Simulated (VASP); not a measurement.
# WCl2F4 (I422) in VASP: single point with PBE

Aim: the single point of WCl2F4 with PBE.

Program: VASP 6.6.1. These are calculated values, not measurements. Logs are shortened: lines on timing, memory, paths and dates and some standing lists are left out, and cuts for length are marked.

## (1) The cell of the first run

The typed cell holds 7 atoms: a = 5.039 Å, b = 5.039 Å, c = 5.039 Å, α = 121.25°, β = 121.25°, γ = 87.85°.

The cell was generated, and may not be a known phase.

## (2) Single point, PBE

INCAR reads:

```
SYSTEM = WCl2F4
PREC = Accurate ; ENCUT = 600
EDIFF = 1E-6 ; ISMEAR = 0
SIGMA = 0.15 ; LREAL = .False.
LASPH = .True. ; NELM = 120
ALGO = Normal ; ISIF = 2
LWAVE = .False. ; LCHARG = .False.
GGA = PE ; NBANDS = 37
GGA_COMPAT = .False.
```

KPOINTS reads:

```
Automatic mesh
0
Gamma
  3 3 3
  0 0 0
```

POSCAR reads:

```
WCl2F4
1.0
   -2.4714679251      2.4714679251      3.6291343757
    2.4714679251     -2.4714679251      3.6291343757
    2.4714679251      2.4714679251     -3.6291343757
W Cl F
1 2 4
Direct
    0.0000000000      0.0000000000      0.0000000000
    0.5000000000      0.0000000000      0.5000000000
    0.0000000000      0.5000000000      0.5000000000
    1.0001075146      0.5001075146      1.0002150291
   -0.0001075146      1.0001075146      0.5000000000
    0.5001075146      0.4998924854      0.5000000000
    0.4998924854     -0.0001075146     -0.0002150291
```

Potentials or basis: VASP PAW PBE potentials, release 64 (W_sv, Cl, F).

Started as:

```sh
> cat potpaw_PBE.64/W_sv/POTCAR potpaw_PBE.64/Cl/POTCAR potpaw_PBE.64/F/POTCAR > POTCAR
> mpirun -np 1 vasp_std > vasp.out
```

OUTCAR:

```text
SYSTEM = WCl2F4
   PREC = Accurate
   ENCUT = 600
   EDIFF = 1E-6
   ISMEAR = 0
   LREAL = .False.
   LASPH = .True.
   NELM = 120
   ISIF = 2
   GGA = PE

 ion  position               nearest neighbor table
   1  0.000  0.000  0.000-   2 2.47   3 2.47   3 2.47   2 2.47   4 2.52   7 2.52   5 2.52   5 2.52
                             6 2.52   6 2.52   7 2.52   4 2.52
   2  0.500  0.000  0.500-   1 2.47   1 2.47
   3  0.000  0.500  0.500-   1 2.47   1 2.47
   4  0.000  0.500  0.000-   1 2.52   1 2.52
   5  1.000  0.000  0.500-   1 2.52   1 2.52
   6  0.500  0.500  0.500-   1 2.52   1 2.52
   7  0.500  1.000  1.000-   1 2.52   1 2.52

  LATTYP: Found a body centered tetragonal cell.
 ALAT       =     4.9429358502
 C/A-ratio  =     1.4684124924

  Lattice vectors:

 A1 = (  -2.4714679251,   2.4714679251,   3.6291343757)
 A2 = (   2.4714679251,  -2.4714679251,   3.6291343757)
 A3 = (   2.4714679251,   2.4714679251,  -3.6291343757)

Analysis of symmetry for initial positions (statically):
=====================================================================
 Subroutine PRICEL returns:
 Original cell was already a primitive cell.

 Routine SETGRP: Setting up the symmetry group for a
 body centered tetragonal supercell.

 Subroutine GETGRP returns: Found  8 space group operations
 (whereof  8 operations were pure point group operations)
 out of a pool of 16 trial point group operations.

The static configuration has the point symmetry D_4 .

Analysis of symmetry for dynamics (positions and initial velocities):
=====================================================================
 Subroutine PRICEL returns:
 Original cell was already a primitive cell.

 Routine SETGRP: Setting up the symmetry group for a
 body centered tetragonal supercell.

 Subroutine GETGRP returns: Found  8 space group operations
 (whereof  8 operations were pure point group operations)
 out of a pool of 16 trial point group operations.

The dynamic configuration has the point symmetry D_4 .

 Subroutine INISYM returns: Found  8 space group operations
 (whereof  8 operations are pure point group operations),
 and found     1 'primitive' translations

----------------------------------------------------------------------------------------

                                     Primitive cell

  volume of cell :      88.6692

  direct lattice vectors                    reciprocal lattice vectors
    -2.471467925  2.471467925  3.629134376     0.000000000  0.202308917  0.137773901
     2.471467925 -2.471467925  3.629134376     0.202308917  0.000000000  0.137773901
     2.471467925  2.471467925 -3.629134376     0.202308917  0.202308917  0.000000000

  length of vectors
     5.038543810  5.038543810  5.038543810     0.244766309  0.244766309  0.286108015

  position of ions in fractional coordinates (direct lattice)
     0.000000000  0.000000000  0.000000000
     0.500000000  0.000000000  0.500000000
     0.000000000  0.500000000  0.500000000
     0.000107515  0.500107515  0.000215029
     0.999892485  0.000107515  0.500000000
     0.500107515  0.499892485  0.500000000
     0.499892485  0.999892485  0.999784971

  ion indices of the primitive-cell ions
   primitive index   ion index
                 1           1
                 2           2
                 3           3
                 4           4
                 5           5
                 6           6
                 7           7

----------------------------------------------------------------------------------------

 KPOINTS: Automatic mesh

Automatic generation of k-mesh.
 Grid dimensions read from file:
 generate k-points for:    3    3    3

 Generating k-lattice:

  Cartesian coordinates                     Fractional coordinates (reciprocal lattice)
     0.000000000  0.067436306  0.045924634     0.333333333  0.000000000  0.000000000
     0.067436306  0.000000000  0.045924634     0.000000000  0.333333333  0.000000000
     0.067436306  0.067436306  0.000000000     0.000000000  0.000000000  0.333333333

  Length of vectors
     0.081588770  0.081588770  0.095369338

  Shift w.r.t. Gamma in fractional coordinates (k-lattice)
     0.000000000  0.000000000  0.000000000

 Subroutine IBZKPT returns following result:
 ===========================================

 Found      6 irreducible k-points:

 Following reciprocal coordinates:
            Coordinates               Weight
  0.000000  0.000000  0.000000      1.000000
  0.333333 -0.000000  0.000000      8.000000
  0.333333  0.333333  0.000000      8.000000
 -0.333333  0.333333  0.000000      4.000000
 -0.333333  0.333333  0.333333      4.000000
 -0.333333 -0.333333  0.333333      2.000000
   k-points           NKPTS =      6   k-points in BZ     NKDIM =      6   number of bands    NBANDS=     37
   number of dos      NEDOS =    301   number of ions     NIONS =      7
   total plane-waves  NPLWV =  64000
   dimension x,y,z NGX =    40 NGY =   40 NGZ =   40
   dimension x,y,z NGXF=    80 NGYF=   80 NGZF=   80
   ions per type =               1   2   4
   NGX,Y,Z   is equivalent  to a cutoff of  13.20, 13.20, 13.20 a.u.
   NGXF,Y,Z  is equivalent  to a cutoff of  26.40, 26.40, 26.40 a.u.
 SYSTEM =  WCl2F4
   PREC   = accura    normal or accurate (medium, high low for compatibility)
   ISTART =      0    job   : 0-new  1-cont  2-samecut
   ICHARG =      2    charge: 1-file 2-atom 10-const
   ISPIN  =      1    spin polarized calculation?
   LNONCOLLINEAR =      F non collinear calculations
   LSORBIT =      F    spin-orbit coupling
   LASPH  =      T    aspherical Exc in radial PAW
   ENCUT  =  600.0 eV  44.10 Ry    6.64 a.u.  10.06 10.06 10.06*2*pi/ulx,y,z
   NELM   =    120;   NELMIN=  2; NELMDL= -5     # of ELM steps
   EDIFF  = 0.1E-05   stopping-criterion for ELM
   LREAL  =      F    real-space projection
   EDIFFG = 0.1E-04   stopping-criterion for IOM
   NSW    =      0    number of steps for IOM
   IBRION =     -1    ionic relax: 0-MD 1-quasi-New 2-CG
   NFREE  =      0    steps in history (QN), initial steepest desc. (CG)
   ISIF   =      2    stress and relaxation
   ISYM   =      2    0-nonsym 1-usesym 2-fastsym
   POTIM  = 0.5000    time-step for ionic-motion
   TEBEG  =    0.0;   TEEND  =   0.0 temperature during run
   PSTRESS=    0.0 pullay stress
   NELECT =      56.0000    total number of electrons
   NUPDOWN=      -1.0000    fix difference up-down
   EMIN   =  10.00;   EMAX   =-10.00  energy-range for DOS
   EFERMI =   0.00;   METHOD = LEGACY
   ISMEAR =     0;   SIGMA  =   0.15  broadening in eV -4-tet -1-fermi 0-gaus
   EFERMI_NEDOS =   21; number of points for ismear=-14 and -15
   IALGO  =     38    algorithm
   IMIX   =      4    mixing-type and parameters
     AMIX     =   0.40;   BMIX     =  1.00
     AMIX_MAG =   1.60;   BMIX_MAG =  1.00
  volume/ion in A,a.u.               =      12.67        85.48
  Fermi-wavevector in a.u.,A,eV,Ry     =   1.404580  2.654271 26.842189  1.972845
  Thomas-Fermi vector in A             =   2.527127
   LORBIT       =      0    0 simple, 1 ext, 2 COOP (PROOUT), +10 PAW based schemes
   GGA     = PE    functional components
   LHFCALC =     F    Hartree Fock is set to
   AEXX    =    0.0000 exact exchange contribution
   IVDW    =     0    specifies the selected vdW correction
   LEPSILON=     F    determine dielectric tensor
   LRPA    =     F    only Hartree local field effects (RPA)
 non-spin polarized calculation
 Gauss-broadening in eV      SIGMA  =   0.15
  energy-cutoff  :      600.00
  volume of cell :       88.67
 maximum number of plane-waves:      2976
   NGX = 21   NGY = 21   NGZ = 21

 number of electron      56.0000009 magnetization

 Free energy of the ion-electron system (eV)
  ---------------------------------------------------
  ext. energy  EPLUGINS =         0.00000000
  ---------------------------------------------------
  free energy    TOTEN  =       -25.96502722 eV

  energy without entropy =      -25.90536985  energy(sigma->0) =      -25.93519853

 E-fermi :   3.5060     XC(G=0): -10.8810

 val. band max:        3.4163980186   @ k =  -0.3333  -0.3333   0.3333
 cond. band min:       3.5270996129   @ k =   0.3333  -0.0000   0.0000
 fundamental gap:      0.1107015944
 Fermi energy:         3.5059576385

 k-point     1 :       0.0000    0.0000    0.0000
  band No.  band energies     occupation
      1     -72.7895      2.00000
      2     -36.7535      2.00000
      3     -36.7535      2.00000
      4     -36.7515      2.00000
      5     -18.6186      2.00000
      6     -17.7407      2.00000
[... 29 lines left out ...]
     36      15.3195      0.00000
     37      16.0947      0.00000

 k-point     2 :       0.3333   -0.0000    0.0000
  band No.  band energies     occupation
      1     -72.7895      2.00000
      2     -36.7565      2.00000
      3     -36.7540      2.00000
      4     -36.7524      2.00000
      5     -18.3660      2.00000
      6     -17.9201      2.00000
[... 29 lines left out ...]
     36      14.9096      0.00000
     37      14.9928      0.00000

 k-point     3 :       0.3333    0.3333    0.0000
  band No.  band energies     occupation
      1     -72.7895      2.00000
      2     -36.7569      2.00000
      3     -36.7564      2.00000
      4     -36.7530      2.00000
      5     -18.1086      2.00000
      6     -17.8309      2.00000
[... 29 lines left out ...]
     36      13.7615      0.00000
     37      14.3621      0.00000

 k-point     4 :      -0.3333    0.3333    0.0000
  band No.  band energies     occupation
      1     -72.7895      2.00000
      2     -36.7569      2.00000
      3     -36.7557      2.00000
      4     -36.7525      2.00000
      5     -18.2282      2.00000
      6     -17.7906      2.00000
[... 29 lines left out ...]
     36      14.4301      0.00000
     37      14.6350      0.00000

 k-point     5 :      -0.3333    0.3333    0.3333
  band No.  band energies     occupation
      1     -72.7895      2.00000
      2     -36.7569      2.00000
      3     -36.7545      2.00000
      4     -36.7537      2.00000
      5     -18.2042      2.00000
      6     -17.9791      2.00000
[... 29 lines left out ...]
     36      14.0695      0.00000
     37      15.2258      0.00000

 k-point     6 :      -0.3333   -0.3333    0.3333
  band No.  band energies     occupation
      1     -72.7895      2.00000
      2     -36.7545      2.00000
      3     -36.7545      2.00000
      4     -36.7538      2.00000
      5     -18.4177      2.00000
      6     -17.7417      2.00000
[... 29 lines left out ...]
     36      14.9109      0.00000
     37      16.8059      0.00000

------------------------ aborting loop because EDIFF is reached ----------------------------------------

  FORCE on cell =-STRESS in cart. coord.  units (eV):
  Direction    XX          YY          ZZ          XY          YZ          ZX
  --------------------------------------------------------------------------------------
  -------------------------------------------------------------------------------------
  Total        0.1757396      0.1757396      0.2385655      0.0000000      0.0000000     -0.0000000
  in kB        3.1754649      3.1754649      4.3106741      0.0000000      0.0000000     -0.0000000
  external PRESSURE =       3.5538680 kB  Pullay stress =       0.0000000 kB

 VOLUME and BASIS-vectors are now :
 -----------------------------------------------------------------------------
  energy-cutoff  :      600.00
  volume of cell :       88.67
      direct lattice vectors                 reciprocal lattice vectors
    -2.471467925  2.471467925  3.629134376     0.000000000  0.202308917  0.137773901
     2.471467925 -2.471467925  3.629134376     0.202308917  0.000000000  0.137773901
     2.471467925  2.471467925 -3.629134376     0.202308917  0.202308917  0.000000000

 POSITION                                       TOTAL-FORCE (eV/Angst)
 -----------------------------------------------------------------------------------
      0.00000      0.00000      0.00000         0.000000      0.000000     -0.000000
      0.00000      2.47147      0.00000         0.000000      0.000000     -0.000000
      2.47147      0.00000      0.00000         0.000000      0.000000     -0.000000
      1.23627     -1.23520      1.81457        -0.000541     -0.000541      0.000000
     -1.23520      3.70667      1.81457        -0.000541      0.000541     -0.000000
      1.23520      1.23627      1.81457         0.000541     -0.000541     -0.000000
      3.70667      1.23520      1.81457         0.000541      0.000541     -0.000000
 -----------------------------------------------------------------------------------
    total drift:                                0.000000     -0.000000     -0.000000

  FREE ENERGIE OF THE ION-ELECTRON SYSTEM (eV)
  ---------------------------------------------------
  free  energy   TOTEN  =       -25.9650272195 eV

  energy  without entropy=      -25.9053698471  energy(sigma->0) =      -25.93519853
```

It took 23 s on 1 thread of Intel Xeon 8481C, shared host; peak memory 0.26 GiB.

What came out:

```
Free energy            : -25.9650 eV
Pressure               : 0.4 GPa
Band gap on the k mesh : zero (bands 28 and 29 overlap by 0.16 eV)
```

Stress tensor (GPa, compression positive):
```
0.32 0.00 0.00
0.00 0.32 0.00
0.00 0.00 0.43
```

Caveat: the k points lie up to 0.51 Å⁻¹ apart; spin-orbit coupling is left out, which moves the levels of the heavy elements.

The gap in the log of VASP goes by the Fermi energy; the results here count the filled bands.